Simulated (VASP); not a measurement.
# C in VASP: single point with PBEsol

Aim: the single point of C with PBEsol.

Program: VASP 6.6.1. These are calculated values, not measurements. Logs are shortened: lines on timing, memory, paths and dates and some standing lists are left out, and cuts for length are marked.

## (1) The cell of the first run

The cell holds a slab with vacuum, 24 atoms: a = 2.459 Å, b = 7.727 Å, c = 25.906 Å, α = 90.00°, β = 90.00°, γ = 99.15°.

## (2) Single point, PBEsol

Input file INCAR:

```
SYSTEM = C
ALGO     = Normal         ! electronic algorithm
DIPOL    = 0.5 0.5 0.500
EDIFF    = 1E-6           ! SCF threshold, eV
ENCUT    = 520            ! plane-wave cutoff, eV
GGA      = PS             ! functional
IDIPOL   = 3            
ISIF     = 2              ! what is computed and relaxed
ISMEAR   = 0              ! smearing method
LASPH    = .TRUE.         ! aspherical terms in the spheres
LCHARG   = .FALSE.        ! write CHGCAR
LDIPOL   = .TRUE.       
LREAL    = Auto         
LWAVE    = .FALSE.        ! write WAVECAR
NBANDS   = 66             ! bands
NELM     = 100            ! most SCF steps
PREC     = Accurate       ! precision mode
SIGMA    = 0.1            ! smearing width, eV
```

Input file KPOINTS:

```
k-points
0
G
  14 5 1
  0 0 0
```

Input file POSCAR:

```
C
1.0
    2.4587444254      0.0000000000      0.0000000000
   -1.2289376231      7.6288960467      0.0000000000
    0.0000000000      0.0000000000     25.9064941272
C
24
Direct
    0.6978024571      0.1460681947      0.2895027001
    0.1978373504      0.6461380060      0.2895086763
    0.6848237541      0.6201621047      0.3158218804
    0.1847888608      0.1200922935      0.3158159042
    0.1586778608      0.0681449612      0.3684377840
    0.6587127541      0.5682147725      0.3684437602
    0.1456991578      0.5422388712      0.3947569643
    0.6456642645      0.0421690599      0.3947509881
    0.6195532646      0.9902217277      0.4473728679
    0.1195881579      0.4902915390      0.4473788441
    0.6065745615      0.4643156377      0.4736920482
    0.1065396682      0.9642458264      0.4736860720
    0.0804286683      0.9122984942      0.5263079518
    0.5804635616      0.4123683054      0.5263139280
    0.0674499652      0.3863924042      0.5526271321
    0.5674150720      0.8863225929      0.5526211559
    0.5413040720      0.8343752607      0.6052430357
    0.0413389653      0.3344450719      0.6052490119
    0.5283253690      0.3084691707      0.6315622160
    0.0282904757      0.8083993594      0.6315562398
    0.0021794757      0.7564520271      0.6841781196
    0.5022143690      0.2565218384      0.6841840958
    0.9892007727      0.2305459371      0.7104972999
    0.4891658794      0.7304761259      0.7104913237
```

Potentials or basis: VASP PAW PBE potentials, release 64 (C).

The run is started by

```console
cat potpaw_PBE.64/C/POTCAR > POTCAR
mpirun -np 1 vasp_std > vasp.out
```

OUTCAR:

```text
SYSTEM = C
   EDIFF = 1E-6
   ENCUT = 520
   GGA = PS
   ISIF = 2
   ISMEAR = 0
   LASPH = .TRUE.
   LREAL = Auto
   NELM = 100
   PREC = Accurate

 ion  position               nearest neighbor table
   1  0.698  0.146  0.290-   4 1.42   4 1.42
   2  0.198  0.646  0.290-   3 1.42   3 1.42
   3  0.685  0.620  0.316-   2 1.42   6 1.42   2 1.42
   4  0.185  0.120  0.316-   1 1.42   5 1.42   1 1.42
   5  0.159  0.068  0.368-   8 1.42   4 1.42   8 1.42
   6  0.659  0.568  0.368-   7 1.42   3 1.42   7 1.42
   7  0.146  0.542  0.395-   6 1.42  10 1.42   6 1.42
   8  0.646  0.042  0.395-   5 1.42   9 1.42   5 1.42
[... 12 lines left out ...]
  21  0.002  0.756  0.684-  24 1.42  20 1.42  24 1.42
  22  0.502  0.257  0.684-  23 1.42  19 1.42  23 1.42
  23  0.989  0.231  0.710-  22 1.42  22 1.42
  24  0.489  0.730  0.710-  21 1.42  21 1.42

  LATTYP: Found a simple monoclinic cell.
 ALAT       =     2.4587444254
 B/A-ratio  =    10.5364729492
 C/A-ratio  =     3.1427612750
 COS(beta)  =    -0.1590395209

  Lattice vectors:

 A1 = (   2.4587444254,   0.0000000000,   0.0000000000)
 A2 = (   0.0000000000,   0.0000000000, -25.9064941272)
 A3 = (  -1.2289376231,   7.6288960467,   0.0000000000)

Analysis of symmetry for initial positions (statically):
=====================================================================
 Subroutine PRICEL returns:
 Original cell was already a primitive cell.

 Routine SETGRP: Setting up the symmetry group for a
 simple monoclinic supercell.

 Subroutine GETGRP returns: Found  2 space group operations
 (whereof  1 operations were pure point group operations)
 out of a pool of  4 trial point group operations.

The static configuration has the point symmetry C_1 .
 The point group associated with its full space group is S_2 .

Analysis of symmetry for dynamics (positions and initial velocities):
=====================================================================
 Subroutine PRICEL returns:
 Original cell was already a primitive cell.

 Routine SETGRP: Setting up the symmetry group for a
 simple monoclinic supercell.

 Subroutine GETGRP returns: Found  2 space group operations
 (whereof  1 operations were pure point group operations)
 out of a pool of  4 trial point group operations.

The dynamic configuration has the point symmetry C_1 .
 The point group associated with its full space group is S_2 .

 Subroutine INISYM returns: Found  2 space group operations
 (whereof  1 operations are pure point group operations),
 and found     1 'primitive' translations

----------------------------------------------------------------------------------------

                                     Primitive cell

  volume of cell :     485.9412

  direct lattice vectors                    reciprocal lattice vectors
     2.458744425  0.000000000  0.000000000     0.406711649  0.065517113  0.000000000
    -1.228937623  7.628896047  0.000000000     0.000000000  0.131080564  0.000000000
     0.000000000  0.000000000 25.906494127     0.000000000  0.000000000  0.038600360

  length of vectors
     2.458744425  7.727246765 25.906494127     0.411954922  0.131080564  0.038600360

  position of ions in fractional coordinates (direct lattice)
     0.697802457  0.146068195  0.289502700
     0.197837350  0.646138006  0.289508676
     0.684823754  0.620162105  0.315821880
     0.184788861  0.120092294  0.315815904
     0.158677861  0.068144961  0.368437784
     0.658712754  0.568214772  0.368443760
[... 16 lines left out ...]
     0.989200773  0.230545937  0.710497300
     0.489165879  0.730476126  0.710491324

  ion indices of the primitive-cell ions
   primitive index   ion index
                 1           1
                 2           2
                 3           3
                 4           4
                 5           5
                 6           6
[... 16 lines left out ...]
                23          23
                24          24

----------------------------------------------------------------------------------------

 KPOINTS: k-points

Automatic generation of k-mesh.
 Grid dimensions read from file:
 generate k-points for:   14    5    1

 Generating k-lattice:

  Cartesian coordinates                     Fractional coordinates (reciprocal lattice)
     0.029050832  0.004679794  0.000000000     0.071428571  0.000000000  0.000000000
     0.000000000  0.026216113  0.000000000     0.000000000  0.200000000  0.000000000
     0.000000000  0.000000000  0.038600360     0.000000000  0.000000000  1.000000000

  Length of vectors
     0.029425352  0.026216113  0.038600360

  Shift w.r.t. Gamma in fractional coordinates (k-lattice)
     0.000000000  0.000000000  0.000000000

 Subroutine IBZKPT returns following result:
 ===========================================

 Found     36 irreducible k-points:

 Following reciprocal coordinates:
            Coordinates               Weight
  0.000000  0.000000  0.000000      1.000000
  0.071429  0.000000  0.000000      2.000000
  0.142857  0.000000  0.000000      2.000000
  0.214286  0.000000  0.000000      2.000000
  0.285714  0.000000  0.000000      2.000000
  0.357143 -0.000000  0.000000      2.000000
[... 16 lines left out ...]
  0.000000  0.400000  0.000000      2.000000
  0.071429  0.400000  0.000000      2.000000
 [... further k-points ...]
   k-points           NKPTS =     36   k-points in BZ     NKDIM =     36   number of bands    NBANDS=     66
   number of dos      NEDOS =    301   number of ions     NIONS =     24
   total plane-waves  NPLWV = 211680
   dimension x,y,z NGX =    18 NGY =   60 NGZ =  196
   dimension x,y,z NGXF=    36 NGYF=  120 NGZF=  392
   ions per type =              24
   NGX,Y,Z   is equivalent  to a cutoff of  12.17, 12.91, 12.58 a.u.
   NGXF,Y,Z  is equivalent  to a cutoff of  24.34, 25.82, 25.16 a.u.
 SYSTEM =  C
   PREC   = accura    normal or accurate (medium, high low for compatibility)
   ISTART =      0    job   : 0-new  1-cont  2-samecut
   ICHARG =      2    charge: 1-file 2-atom 10-const
   ISPIN  =      1    spin polarized calculation?
   LNONCOLLINEAR =      F non collinear calculations
   LSORBIT =      F    spin-orbit coupling
   LASPH  =      T    aspherical Exc in radial PAW
   ENCUT  =  520.0 eV  38.22 Ry    6.18 a.u.   4.57 14.37 48.17*2*pi/ulx,y,z
   NELM   =    100;   NELMIN=  2; NELMDL= -5     # of ELM steps
   EDIFF  = 0.1E-05   stopping-criterion for ELM
   LREAL  =      T    real-space projection
   EDIFFG = 0.1E-04   stopping-criterion for IOM
   NSW    =      0    number of steps for IOM
   IBRION =     -1    ionic relax: 0-MD 1-quasi-New 2-CG
   NFREE  =      0    steps in history (QN), initial steepest desc. (CG)
   ISIF   =      2    stress and relaxation
   ISYM   =      2    0-nonsym 1-usesym 2-fastsym
   POTIM  = 0.5000    time-step for ionic-motion
   TEBEG  =    0.0;   TEEND  =   0.0 temperature during run
   PSTRESS=    0.0 pullay stress
   NELECT =      96.0000    total number of electrons
   NUPDOWN=      -1.0000    fix difference up-down
   EMIN   =  10.00;   EMAX   =-10.00  energy-range for DOS
   EFERMI =   0.00;   METHOD = LEGACY
   ISMEAR =     0;   SIGMA  =   0.10  broadening in eV -4-tet -1-fermi 0-gaus
   EFERMI_NEDOS =   21; number of points for ismear=-14 and -15
   IALGO  =     38    algorithm
   IMIX   =      4    mixing-type and parameters
     AMIX     =   0.40;   BMIX     =  1.00
     AMIX_MAG =   1.60;   BMIX_MAG =  1.00
  volume/ion in A,a.u.               =      20.25       136.64
  Fermi-wavevector in a.u.,A,eV,Ry     =   0.953463  1.801784 12.368952  0.909092
  Thomas-Fermi vector in A             =   2.082121
   LORBIT       =      0    0 simple, 1 ext, 2 COOP (PROOUT), +10 PAW based schemes
   GGA     = PS    functional components
   LHFCALC =     F    Hartree Fock is set to
   AEXX    =    0.0000 exact exchange contribution
   IVDW    =     0    specifies the selected vdW correction
   LEPSILON=     F    determine dielectric tensor
   LRPA    =     F    only Hartree local field effects (RPA)
 non-spin polarized calculation
 Gauss-broadening in eV      SIGMA  =   0.10
  energy-cutoff  :      520.00
  volume of cell :      485.94
 maximum number of plane-waves:     13173
   NGX =  9   NGY = 29   NGZ = 97

 number of electron      96.0000004 magnetization

 dipolmoment           0.000000      0.000000     -0.000001 electrons x Angstroem

 Free energy of the ion-electron system (eV)
  ---------------------------------------------------
  ext. energy  EPLUGINS =         0.00000000
  ---------------------------------------------------
  free energy    TOTEN  =      -217.45175774 eV

  energy without entropy =     -217.35794819  energy(sigma->0) =     -217.40485297

 E-fermi :  -1.7671     XC(G=0):  -5.3080

 val. band max:       -1.7692930593   @ k =   0.0000   0.2000   0.0000
 cond. band min:      -1.7663369550   @ k =   0.1429   0.2000   0.0000
 fundamental gap:      0.0029561043
 Fermi energy:        -1.7670885955

 k-point     1 :       0.0000    0.0000    0.0000
  band No.  band energies     occupation
      1     -21.1411      2.00000
      2     -20.9966      2.00000
      3     -20.6152      2.00000
      4     -20.4873      2.00000
      5     -19.7982      2.00000
      6     -19.6936      2.00000
[... 52 lines left out ...]
     59       4.3262      0.00000
     60       4.5985      0.00000

 k-point     2 :       0.0714    0.0000    0.0000
  band No.  band energies     occupation
      1     -21.0495      2.00000
      2     -20.9068      2.00000
      3     -20.5241      2.00000
      4     -20.3978      2.00000
      5     -19.7082      2.00000
      6     -19.6050      2.00000
[... 1375 lines left out ...]
     59       4.3462      0.00000
     60       4.7583      0.00000

 k-point    24 :       0.0714    0.4000    0.0000
  band No.  band energies     occupation
      1     -20.9941      2.00000
      2     -20.9653      2.00000
      3     -20.4747      2.00000
      4     -20.4492      2.00000
      5     -19.6674      2.00000
      6     -19.6465      2.00000
[... 52 lines left out ...]
     59       4.2980      0.00000
     60       4.8496      0.00000

 [... further k-points ...]

 [bands above 60 left out]

------------------------ aborting loop because EDIFF is reached ----------------------------------------

 vacuum level on the upper side and lower side of the slab       (xc-potential included)        -0.016        -0.016

  FORCE on cell =-STRESS in cart. coord.  units (eV):
  Direction    XX          YY          ZZ          XY          YZ          ZX
  --------------------------------------------------------------------------------------
  -------------------------------------------------------------------------------------
  Total        1.5131705     -0.4149790      1.7339382      0.0234966     -0.4799506      0.0501178
  in kB        4.9890141     -1.3682108      5.7168983      0.0774698     -1.5824258      0.1652414
  external PRESSURE =       3.1125672 kB  Pullay stress =       0.0000000 kB

 VOLUME and BASIS-vectors are now :
 -----------------------------------------------------------------------------
  energy-cutoff  :      520.00
  volume of cell :      485.94
      direct lattice vectors                 reciprocal lattice vectors
     2.458744425  0.000000000  0.000000000     0.406711649  0.065517113  0.000000000
    -1.228937623  7.628896047  0.000000000     0.000000000  0.131080564  0.000000000
     0.000000000  0.000000000 25.906494127     0.000000000  0.000000000  0.038600360

 POSITION                                       TOTAL-FORCE (eV/Angst)
 -----------------------------------------------------------------------------------
      1.53621      1.11434      7.50000        -0.001933     -0.482615      1.760886
     -0.30763      4.92932      7.50015        -0.002267     -0.481783      1.761244
      0.92167      4.73115      8.18184         0.012343      0.733938     -2.698433
      0.30676      0.91617      8.18168         0.012792      0.733461     -2.698993
      0.30640      0.51987      9.54493         0.000017     -0.260744      0.939613
      0.92131      4.33485      9.54509         0.000290     -0.260683      0.939183
[... 16 lines left out ...]
      2.14887      1.75881     18.40649         0.001933      0.482615     -1.760886
      0.30502      5.57273     18.40634         0.002267      0.481783     -1.761244
 -----------------------------------------------------------------------------------
    total drift:                                0.000006     -0.000001     -0.000050

  FREE ENERGIE OF THE ION-ELECTRON SYSTEM (eV)
  ---------------------------------------------------
  free  energy   TOTEN  =      -217.4517577440 eV

  energy  without entropy=     -217.3579481883  energy(sigma->0) =     -217.40485297

 vacuum level on the upper side and lower side of the slab         4.870         4.870
```

It took 21 min on 1 thread of Intel Xeon 6975P-C (Granite Rapids), shared host; peak memory 0.94 GiB.

What came out:

* Free energy: -217.4518 eV
* Largest force: 2.797 eV/Å
* Band gap on the k mesh: zero (bands 48 and 49 overlap by 0.16 eV)

Forces on the atoms (eV/Å):
```
C   -0.002 -0.483  1.761
C   -0.002 -0.482  1.761
C    0.012  0.734 -2.698
C    0.013  0.733 -2.699
C    0.000 -0.261  0.940
C    0.000 -0.261  0.939
C    0.003  0.059 -0.212
C    0.003  0.059 -0.212
C    0.001 -0.044  0.149
C    0.002 -0.045  0.150
C    0.002  0.022 -0.088
C    0.002  0.021 -0.087
C   -0.002 -0.022  0.088
C   -0.002 -0.021  0.087
C   -0.001  0.044 -0.149
C   -0.002  0.045 -0.150
C   -0.003 -0.059  0.212
C   -0.003 -0.059  0.212
C    0.000  0.261 -0.940
C    0.000  0.261 -0.939
C   -0.012 -0.734  2.698
C   -0.013 -0.733  2.699
C    0.002  0.483 -1.761
C    0.002  0.482 -1.761
```

Levels at points of the mesh, in eV from the Fermi level:
| k point | band 46 | band 47 | band 48 | band 49 | band 50 | band 51 |
| --- | --- | --- | --- | --- | --- | --- |
| (0.00, 0.00, 0.00) | -2.52 | -0.07 | -0.02 | 0.13 | 0.17 | 2.46 |
| (0.50, 0.00, 0.00) | -0.34 | -0.32 | -0.32 | 0.79 | 0.79 | 0.82 |

Caveat: the PAW data sets were made with another functional, which shifts forces and pressure a little.
